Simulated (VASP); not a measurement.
Write the native input for VASP 6.6.1 that does the following.

- Task: single point
- Functional: PBEsol
- Potentials or basis: VASP PAW PBE potentials, release 64 (O, S, Mg)
- Cutoff: 520 eV
- k mesh: 4 × 4 × 4
- Occupations: fermi-dirac, width 0.039 eV
- Spin: no spin polarisation
- Dipole correction: no
- Further INCAR settings: ALGO = Normal; EDIFF = 1e-06; NBANDS = 16

The structure of Mg2SO lies in POSCAR:

```
Mg2SO
1.0
    1.7971240717      1.0375700665      6.0296711676
   -1.7971240717      1.0375700665      6.0296711676
    0.0000000000     -2.0751401331      6.0296711676
O S Mg
1 1 2
Direct
    0.0152762728     -0.0366600412      0.0193586165
    0.4519836240      0.5104331221      0.5385611263
    0.6811702563      0.6029953533      0.6190458063
    0.0815778453      0.1005848802      0.1313880383
```

These files were run (other wordings do the same):

INCAR

```
SYSTEM = Mg2SO
PREC = Accurate ; ENCUT = 520
EDIFF = 1E-6 ; ISMEAR = -1
SIGMA = 0.039 ; LREAL = .False.
LASPH = .True. ; NELM = 120
ALGO = Normal ; ISIF = 2
LWAVE = .False. ; LCHARG = .False.
GGA = PS ; NBANDS = 16
GGA_COMPAT = .False.
```

KPOINTS

```
Automatic mesh
0
Gamma
  4 4 4
  0 0 0
```

Potentials or basis: VASP PAW PBE potentials, release 64 (O, S, Mg).

The run is started by

```sh
$ cat potpaw_PBE.64/O/POTCAR potpaw_PBE.64/S/POTCAR potpaw_PBE.64/Mg/POTCAR > POTCAR
$ mpirun -np 1 vasp_std > vasp.out
```

Results of the run:

| Property | Result |
| --- | --- |
| Pressure | 0.1 GPa |
| Largest force | 0.864 eV/Å |
| Band gap on the k mesh | 0.85 eV |

Caveat: the k points lie up to 0.51 Å⁻¹ apart; the atoms stand as in a frame of molecular dynamics; the PAW data sets were made with another functional, which shifts forces and pressure a little.

It took 110 s on 1 thread of Intel Xeon 8481C, on a shared host, peak memory 0.33 GiB.
